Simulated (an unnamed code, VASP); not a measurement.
**CdSe in VASP and in the unnamed code**

```xyz
4
Lattice="4.0194 0.0000 0.0000 -2.0097 3.4809 0.0000 0.0000 0.0000 6.6587" Properties=species:S:1:pos:R:3 pbc="T T T"
Cd    0.0000    0.0000    0.0000
Cd    0.0000    0.0000    3.3294
Se    0.0000    2.3206    1.6647
Se    2.0097    1.1603    4.9940
```

Alike in both runs: task single point; functional PBE0; k mesh 6 × 6 × 4; no spin polarisation.

```csv
,VASP,unnamed code
version,VASP 6.6.1,unnamed code
potentials or method,"VASP PAW PBE potentials, release 64 (Cd, Se)","plane waves, PAW"
plane-wave cutoff (eV),520,420
occupations,"gaussian, width 0.01 eV",fixed
valence electrons in the cell,36,72
```

|  | VASP | unnamed code | unnamed code less VASP |
| --- | --- | --- | --- |
| gap on the k mesh at the Fermi level (eV) | 1.39 | 1.38 | -0.016 |
| pressure (GPa) | 0.1 | -0.1 | -0.20 |
| traceless stress, the component that is largest in VASP (GPa) | -0.07 | -0.07 | +0.003 |

VASP's potentials hold 36 valence electrons a cell and the unnamed code's 72, so a difference there can come from the potentials and not from the codes. The unnamed code's warnings: little group invariance lost, metallic iterate, metallic semilocal start, stress exchange threshold loose, stress scf threshold loose.

Run times:

|  | VASP | unnamed code |
| --- | --- | --- |
| wall time | not given | 5.7 min |
| run on | 4 cores (one MPI rank each) | 2 threads |
| processor | Intel Xeon Platinum 8488C (Sapphire Rapids) | Intel Xeon Platinum 8259CL (Skylake/Cascade Lake) |
| launch command | `mpirun -np 4 vasp_std > vasp.out` | `dft run input.yaml --threads 2 --pin off --max-ram 2211MiB --backend cpu --events-out ev --progress --plain --runs-dir out` |

Each time is that of a single run on a shared host, so it is rough. A time includes anything else that the run computed. The unnamed code was a development build. These times show the scale of the cost.
